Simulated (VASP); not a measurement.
# KZnF3 in VASP: notebook

KZnF3 is run at these levels: PBE; tasks: single point.

Everything below comes from runs of VASP 6.6.1. Logs are shortened: lines on timing, memory, paths and dates and some standing lists are left out, and cuts for length are marked.

### 1 The cell of the first run

The cell holds layers a few Å apart, 5 atoms: a = 4.050 Å, b = 4.050 Å, c = 5.050 Å, α = 90.00°, β = 90.00°, γ = 90.00°.

### 2 Single point, PBE

INCAR

```
ALGO = Normal
EDIFF = 1E-6
ENCUT = 520
GGA = PE
GGA_COMPAT = False
ISIF = 2
ISMEAR = -1
LASPH = True
LCHARG = False
LREAL = False
LWAVE = False
NBANDS = 29
NELM = 120
NELMDL = -8
PREC = Accurate
SIGMA = 0.1
```

KPOINTS

```
k-points
0
Gamma
  4 4 4
```

POSCAR

```
KZnF3
1.0
    4.0500000000      0.0000000000      0.0000000000
    0.0000000000      4.0500000000      0.0000000000
    0.0000000000      0.0000000000      5.0500000000
K Zn F
1 1 3
Direct
    0.0000000000      0.0000000000      0.0000000000
    0.5000000000      0.5000000000      0.4009900990
    0.5000000000      0.5000000000      0.0000000000
    0.0000000000      0.5000000000      0.4009900990
    0.5000000000      0.0000000000      0.4009900990
```

Potentials or basis: VASP PAW PBE potentials, release 64 (K_sv, Zn, F).

Run with:

```console
$ cat potpaw_PBE.64/K_sv/POTCAR potpaw_PBE.64/Zn/POTCAR potpaw_PBE.64/F/POTCAR > POTCAR
$ mpirun -np 1 vasp_std > vasp.out
```

OUTCAR:

```text
EDIFF = 1E-6
   ENCUT = 520
   GGA = PE
   ISIF = 2
   ISMEAR = -1
   LASPH = True
   LREAL = False
   NELM = 120
   NELMDL = -8
   PREC = Accurate

 ion  position               nearest neighbor table
   1  0.000  0.000  0.000-
   2  0.500  0.500  0.401-   3 2.02   4 2.02   5 2.02   5 2.02   4 2.02
   3  0.500  0.500  0.000-   2 2.02
   4  0.000  0.500  0.401-   2 2.02   2 2.02
   5  0.500  0.000  0.401-   2 2.02   2 2.02

  LATTYP: Found a simple tetragonal cell.
 ALAT       =     4.0500000000
 C/A-ratio  =     1.2469135802

  Lattice vectors:

 A1 = (   4.0500000000,   0.0000000000,   0.0000000000)
 A2 = (   0.0000000000,   4.0500000000,   0.0000000000)
 A3 = (   0.0000000000,   0.0000000000,   5.0500000000)

Analysis of symmetry for initial positions (statically):
=====================================================================
 Subroutine PRICEL returns:
 Original cell was already a primitive cell.

 Routine SETGRP: Setting up the symmetry group for a
 simple tetragonal supercell.

 Subroutine GETGRP returns: Found  8 space group operations
 (whereof  8 operations were pure point group operations)
 out of a pool of 16 trial point group operations.

The static configuration has the point symmetry C_4v.

Analysis of symmetry for dynamics (positions and initial velocities):
=====================================================================
 Subroutine PRICEL returns:
 Original cell was already a primitive cell.

 Routine SETGRP: Setting up the symmetry group for a
 simple tetragonal supercell.

 Subroutine GETGRP returns: Found  8 space group operations
 (whereof  8 operations were pure point group operations)
 out of a pool of 16 trial point group operations.

The dynamic configuration has the point symmetry C_4v.

 Subroutine INISYM returns: Found  8 space group operations
 (whereof  8 operations are pure point group operations),
 and found     1 'primitive' translations

----------------------------------------------------------------------------------------

                                     Primitive cell

  volume of cell :      82.8326

[... 80 lines left out ...]
   ICHARG =      2    charge: 1-file 2-atom 10-const
   ISPIN  =      1    spin polarized calculation?
   LNONCOLLINEAR =      F non collinear calculations
   LSORBIT =      F    spin-orbit coupling
   LASPH  =      T    aspherical Exc in radial PAW
   ENCUT  =  520.0 eV  38.22 Ry    6.18 a.u.   7.53  7.53  9.39*2*pi/ulx,y,z
   NELM   =    120;   NELMIN=  2; NELMDL= -8     # of ELM steps
   EDIFF  = 0.1E-05   stopping-criterion for ELM
   LREAL  =      F    real-space projection
   EDIFFG = 0.1E-04   stopping-criterion for IOM
   NSW    =      0    number of steps for IOM
   IBRION =     -1    ionic relax: 0-MD 1-quasi-New 2-CG
   NFREE  =      0    steps in history (QN), initial steepest desc. (CG)
   ISIF   =      2    stress and relaxation
   ISYM   =      2    0-nonsym 1-usesym 2-fastsym
   POTIM  = 0.5000    time-step for ionic-motion
   TEBEG  =    0.0;   TEEND  =   0.0 temperature during run
   PSTRESS=    0.0 pullay stress
   NELECT =      42.0000    total number of electrons
   NUPDOWN=      -1.0000    fix difference up-down
   EMIN   =  10.00;   EMAX   =-10.00  energy-range for DOS
   EFERMI =   0.00;   METHOD = LEGACY
   ISMEAR =    -1;   SIGMA  =   0.10  broadening in eV -4-tet -1-fermi 0-gaus
   EFERMI_NEDOS =   21; number of points for ismear=-14 and -15
   IALGO  =     38    algorithm
   IMIX   =      4    mixing-type and parameters
     AMIX     =   0.40;   BMIX     =  1.00
     AMIX_MAG =   1.60;   BMIX_MAG =  1.00
  volume/ion in A,a.u.               =      16.57       111.80
  Fermi-wavevector in a.u.,A,eV,Ry     =   1.305442  2.466927 23.186747  1.704178
  Thomas-Fermi vector in A             =   2.436310
   LORBIT       =      0    0 simple, 1 ext, 2 COOP (PROOUT), +10 PAW based schemes
   GGA     = PE    functional components
   LHFCALC =     F    Hartree Fock is set to
   AEXX    =    0.0000 exact exchange contribution
   IVDW    =     0    specifies the selected vdW correction
   LEPSILON=     F    determine dielectric tensor
   LRPA    =     F    only Hartree local field effects (RPA)
 non-spin polarized calculation
  energy-cutoff  :      520.00
  volume of cell :       82.83
 maximum number of plane-waves:      2258
   NGX = 15   NGY = 15   NGZ = 19

 number of electron      41.9999992 magnetization

 Free energy of the ion-electron system (eV)
  ---------------------------------------------------
  ext. energy  EPLUGINS =         0.00000000
  ---------------------------------------------------
  free energy    TOTEN  =       -19.85382683 eV

  energy without entropy =      -19.85382679  energy(sigma->0) =      -19.85382681

 E-fermi :  -0.4438     XC(G=0):  -8.6722

 val. band max:       -2.0689386928   @ k =   0.5000   0.5000   0.5000
 cond. band min:       1.0400154887   @ k =   0.0000   0.0000   0.0000
 fundamental gap:      3.1089541816
 Fermi energy:        -0.4437776346

 k-point     1 :       0.0000    0.0000    0.0000
  band No.  band energies     occupation
      1     -29.1432      2.00000
      2     -23.2780      2.00000
      3     -22.8156      2.00000
      4     -21.9839      2.00000
      5     -12.6645      2.00000
      6     -12.5748      2.00000
[... 565 lines left out ...]
     28      10.0592      0.00000
     29      10.2605      0.00000

------------------------ aborting loop because EDIFF is reached ----------------------------------------

  FORCE on cell =-STRESS in cart. coord.  units (eV):
  Direction    XX          YY          ZZ          XY          YZ          ZX
  --------------------------------------------------------------------------------------
  -------------------------------------------------------------------------------------
  Total       -0.5495238     -0.5495238     -1.0200916      0.0000000      0.0000000      0.0000000
  in kB      -10.6290795    -10.6290795    -19.7309649      0.0000000      0.0000000      0.0000000
  external PRESSURE =     -13.6630413 kB  Pullay stress =       0.0000000 kB

 VOLUME and BASIS-vectors are now :
 -----------------------------------------------------------------------------
  energy-cutoff  :      520.00
  volume of cell :       82.83
      direct lattice vectors                 reciprocal lattice vectors
     4.050000000  0.000000000  0.000000000     0.246913580  0.000000000  0.000000000
     0.000000000  4.050000000  0.000000000     0.000000000  0.246913580  0.000000000
     0.000000000  0.000000000  5.050000000     0.000000000  0.000000000  0.198019802

 POSITION                                       TOTAL-FORCE (eV/Angst)
 -----------------------------------------------------------------------------------
      0.00000      0.00000      0.00000        -0.000000     -0.000000     -0.113435
      2.02500      2.02500      2.02500        -0.000000      0.000000     -0.397171
      2.02500      2.02500      0.00000        -0.000000     -0.000000     -0.410860
      0.00000      2.02500      2.02500         0.000000      0.000000      0.460733
      2.02500      0.00000      2.02500        -0.000000     -0.000000      0.460733
 -----------------------------------------------------------------------------------
    total drift:                                0.000000      0.000000     -0.000171

  FREE ENERGIE OF THE ION-ELECTRON SYSTEM (eV)
  ---------------------------------------------------
  free  energy   TOTEN  =       -19.8538268297 eV

  energy  without entropy=      -19.8538267920  energy(sigma->0) =      -19.85382681
```

stdout:

```text
POSCAR found type information on POSCAR K ZnF
 POSCAR found :  3 types and       5 ions
 scaLAPACK will be used
 LDA part: xc-table for (Slater+PW92), standard interpolation
 POSCAR, INCAR and KPOINTS ok, starting setup
 FFT: planning ... GRIDC
 FFT: planning ... GRID_SOFT
 FFT: planning ... GRID
 WAVECAR not read
 entering main loop
```

Run time: 57 s. Hardware: 1 thread of Intel Xeon (Emerald Rapids), shared host; peak memory 0.2 GiB.

Results:

```yaml
Free_energy: -19.8538 eV
Largest_force: 0.461 eV/Å
Band_gap_on_the_k_mesh: 3.11 eV (least direct gap 4.16 eV)
```

Forces in eV/Å, atoms in the order of the input:
```
K    0.000  0.000 -0.113
Zn   0.000  0.000 -0.397
F    0.000  0.000 -0.411
F    0.000  0.000  0.461
F    0.000  0.000  0.461
```

### 3 Single point, PBE

This run uses another cell than the first one.

INCAR

```
  PREC = Accurate
  ENCUT = 520
  EDIFF = 1E-6
  ISMEAR = -1
  SIGMA = 0.1
  LREAL = F
  LASPH = T
  NELM = 120
  ALGO = Normal
  ISIF = 2
  LWAVE = F
  LCHARG = F
  GGA = PE
  NBANDS = 29
  GGA_COMPAT = F
  NELMDL = -8
```

KPOINTS

```
Automatic mesh
0
Gamma
  4 4 4
```

POSCAR

```
KZnF3
1.0
    4.0500000000      0.0000000000      0.0000000000
    0.0000000000      4.0500000000      0.0000000000
    0.0000000000      0.0000000000      8.0500000000
K Zn F
1 1 3
Direct
    0.0000000000      0.0000000000      0.0000000000
    0.5000000000      0.5000000000      0.2515527950
    0.5000000000      0.5000000000      0.0000000000
    0.0000000000      0.5000000000      0.2515527950
    0.5000000000      0.0000000000      0.2515527950
```

Potentials or basis: VASP PAW PBE potentials, release 64 (K_sv, Zn, F).

Run with:

```console
$ cat potpaw_PBE.64/K_sv/POTCAR potpaw_PBE.64/Zn/POTCAR potpaw_PBE.64/F/POTCAR > POTCAR
$ mpirun -np 1 vasp_std > vasp.out
```

Run time: 1.7 min. Hardware: 1 thread of Intel Xeon 8481C, shared host; peak memory 0.25 GiB.

It converged, with:

```yaml
Free_energy: -19.5667 eV
Largest_force: 0.715 eV/Å
Band_gap_on_the_k_mesh: 3.18 eV (least direct gap 4.24 eV)
```

Forces in eV/Å, atoms in the order of the input:
```
K    0.000  0.000  0.202
Zn   0.000  0.000 -0.715
F    0.000  0.000 -0.263
F    0.000  0.000  0.388
F    0.000  0.000  0.388
```

Levels at points of the mesh, in eV from the valence-band top:
```
           k point  band 18  band 19  band 20  band 21  band 22  band 23  band 24  band 25
(0.00, 0.00, 0.00)    -1.60    -1.38    -1.06    -1.06     3.18     5.61     7.27     8.65
(0.50, 0.00, 0.00)    -1.47    -1.20    -1.19    -0.70     5.33     6.69     7.53     9.04
(0.50, 0.50, 0.00)    -1.12    -1.09    -0.96     0.00     6.63     8.49     8.49     8.70
(0.00, 0.00, 0.50)    -1.60    -1.38    -1.06    -1.06     3.44     4.87     8.32     8.66
(0.50, 0.00, 0.50)    -1.47    -1.19    -1.19    -0.69     5.40     6.86     7.19     8.27
(0.50, 0.50, 0.50)    -1.12    -1.09    -0.95     0.00     6.62     8.15     8.15     8.64
```

Caveat: there is no dipole correction, which matters where the two faces differ.

### 4 Single point, PBE

This run uses another cell than the first one, of 14.93 Å³/atom.

INCAR

```
SYSTEM = KZnF3
ALGO = Normal
EDIFF = 1E-6
ENCUT = 520
GGA = PE
GGA_COMPAT = .FALSE.
ISIF = 2
ISMEAR = -1
LASPH = .TRUE.
LCHARG = .TRUE.
LELF = .TRUE.
LREAL = .FALSE.
LVHAR = .TRUE.
LWAVE = .FALSE.
NBANDS = 29
NELM = 120
NELMDL = -8
PREC = Accurate
SIGMA = 0.1
```

KPOINTS

```
k-points
0
G
  4 4 4
  0 0 0
```

POSCAR

```
KZnF3
1.0
    4.0500000000      0.0000000000      0.0000000000
    0.0000000000      4.0500000000      0.0000000000
    0.0000000000      0.0000000000      4.5500000000
K Zn F
1 1 3
Direct
    0.0000000000      0.0000000000      0.0000000000
    0.5000000000      0.5000000000      0.4450549451
    0.5000000000      0.5000000000      0.0000000000
    0.0000000000      0.5000000000      0.4450549451
    0.5000000000      0.0000000000      0.4450549451
```

Run with:

```console
$ cat potpaw_PBE.64/K_sv/POTCAR potpaw_PBE.64/Zn/POTCAR potpaw_PBE.64/F/POTCAR > POTCAR
$ mpirun -np 1 vasp_std > vasp.out
```

Wall time 57 s (1 thread of Intel Xeon 8481C, shared host); peak memory 0.2 GiB.

The run converged. Its results:

- Free energy: -20.1072 eV
- Largest force: 0.696 eV/Å
- Band gap on the k mesh: 3.31 eV (least direct gap 4.64 eV)

Forces in eV/Å, atoms in the order of the input:
```
K    0.000  0.000 -0.177
Zn   0.000  0.000  0.153
F    0.000  0.000 -0.696
F    0.000  0.000  0.360
F    0.000  0.000  0.360
```

Levels at points of the mesh, in eV from the valence-band top:
| k point | band 17 | band 18 | band 19 | band 20 | band 21 | band 22 | band 23 | band 24 | band 25 | band 26 |
| --- | --- | --- | --- | --- | --- | --- | --- | --- | --- | --- |
| (0.00, 0.00, 0.00) | -1.77 | -1.77 | -1.48 | -1.33 | -1.33 | 3.31 | 8.72 | 8.81 | 9.12 | 10.88 |
| (0.50, 0.00, 0.00) | -1.75 | -1.59 | -1.58 | -1.45 | -1.31 | 5.95 | 7.97 | 9.88 | 10.30 | 11.28 |
| (0.50, 0.50, 0.00) | -1.71 | -1.55 | -1.55 | -1.28 | 0.00 | 7.48 | 9.75 | 9.75 | 9.97 | 10.77 |
| (0.00, 0.00, 0.50) | -1.80 | -1.80 | -1.65 | -1.30 | -1.30 | 5.24 | 7.63 | 9.31 | 10.96 | 10.96 |
| (0.50, 0.00, 0.50) | -1.97 | -1.62 | -1.42 | -1.23 | -0.34 | 6.85 | 9.28 | 9.46 | 9.95 | 11.07 |
| (0.50, 0.50, 0.50) | -1.28 | -1.18 | -1.18 | -0.44 | 0.00 | 7.70 | 8.33 | 8.33 | 9.41 | 10.97 |

### 5 Summary

| cell | gap on the mesh (eV) | largest force (eV/Å) |
| --- | --- | --- |
| a = 4.050, b = 4.050, c = 5.050 Å, 5 atoms | 3.11 | 0.46 |
| a = 4.050, b = 4.050, c = 8.050 Å, 5 atoms | 3.18 | 0.72 |
| a = 4.050, b = 4.050, c = 4.550 Å, 5 atoms | 3.31 | 0.70 |

Alike in all rows: task single point; level PBE; potentials or basis VASP PAW PBE potentials, release 64 (K_sv, Zn, F); no spin polarisation; k mesh 4 × 4 × 4; cutoff (eV) 520; smearing fermi-dirac 0.1 eV.

Caveats: there is no dipole correction, which matters where the two faces differ (at least some runs).

Total energies depend on the potentials used, so only differences within one code and one set of settings carry meaning.
